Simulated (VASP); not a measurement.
ZnSe: single point with HSE06

Crystal: ZnSe.

```
Zn Se
1.0
     0.00000    2.83242    2.83242
     2.83242    0.00000    2.83242
     2.83242    2.83242    0.00000
Zn Se
1 1
Direct
  0.00000 0.00000 0.00000
  0.25000 0.25000 0.25000
```

```
Program                            : VASP 6.6.1
Task                               : single point
Functional                         : HSE06
Potentials or basis                : VASP PAW PBE potentials, release 64 (Zn, Se)
Cutoff                             : 400 eV
k mesh                             : 4 × 4 × 4
Occupations                        : gaussian, width 0.01 eV
Spin                               : no spin polarisation
Dipole correction                  : no
Grid for exact exchange (PRECFOCK) : Normal
Further INCAR settings             : ALGO = Normal; EDIFF = 1e-06; NBANDS = 16
Share of exact exchange            : 0.25
Screening parameter                : 0.2079 1/Å
```

* Pressure: 1.3 GPa
* Band gap on the k mesh: 2.43 eV

Levels at points of the mesh, in eV from the valence-band top:
```
           k point  band 5  band 6  band 7  band 8  band 9  band 10  band 11  band 12  band 13  band 14
(0.00, 0.00, 0.00)   -7.86   -7.86    0.00    0.00    0.00     2.43     6.94     6.94     6.94    11.31
(0.50, 0.00, 0.00)   -7.84   -7.67   -5.54   -0.91   -0.91     3.66     7.49     7.49     9.75    12.35
(0.50, 0.50, 0.00)   -7.82   -7.63   -5.14   -2.31   -2.31     3.85     4.50    12.19    12.82    12.82
```

Wall time 5.2 min on 1 thread of Intel Xeon 8481C, with other jobs on the host, peak memory 0.27 GiB.

Caveat: the k points lie up to 0.48 Å⁻¹ apart; the PAW data sets were made with another functional, which shifts forces and pressure a little.
